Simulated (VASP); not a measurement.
Wanted: the native input for a VASP 6.6.1 run.

| Item | Value |
| --- | --- |
| Task | single point |
| Functional | PBE |
| Potentials or basis | VASP PAW PBE potentials, release 64 (Ca_sv) |
| Cutoff | 500 eV |
| k mesh | 6 × 6 × 6 |
| Occupations | gaussian, width 0.05 eV |
| Spin | no spin polarisation |
| Dipole correction | no |
| Further INCAR settings | ALGO = Normal; EDIFF = 1e-06; NBANDS = 11 |

The structure of Ca lies in POSCAR:

```
Ca
1.0
    0.0000000000      2.7858409704      2.7858409704
    2.7858409704      0.0000000000      2.7858409704
    2.7858409704      2.7858409704      0.0000000000
Ca
1
Direct
    0.0000000000      0.0000000000      0.0000000000
```

The input as run:

INCAR

```
PREC     = Accurate       # precision mode
ENCUT    = 500            # plane-wave cutoff, eV
EDIFF    = 1E-6           # SCF threshold, eV
ISMEAR   = 0              # smearing method
SIGMA    = 0.05           # smearing width, eV
LREAL    = F              # projectors in reciprocal space
LASPH    = T              # aspherical terms in the spheres
NELM     = 120            # most SCF steps
ALGO     = Normal         # electronic algorithm
ISIF     = 2              # what is computed and relaxed
LWAVE    = F              # write WAVECAR
LCHARG   = F              # write CHGCAR
GGA      = PE             # functional
NBANDS   = 11             # bands
GGA_COMPAT= F
```

KPOINTS

```
regular mesh
0
Gamma
  6 6 6
```

Potentials or basis: VASP PAW PBE potentials, release 64 (Ca_sv).

Launch:

```bash
$ cat potpaw_PBE.64/Ca_sv/POTCAR > POTCAR
$ mpirun -np 1 vasp_std > vasp.out
```

Results of the run:

```json
{"Pressure": "-0.6 GPa", "Band gap on the k mesh": "zero (bands 5 and 6 overlap by 0.19 eV)"}
```

Wall time 8.9 s on 1 thread of Intel(R) Xeon(R) Processor (Emerald Rapids), on a shared host, peak memory 0.16 GiB.
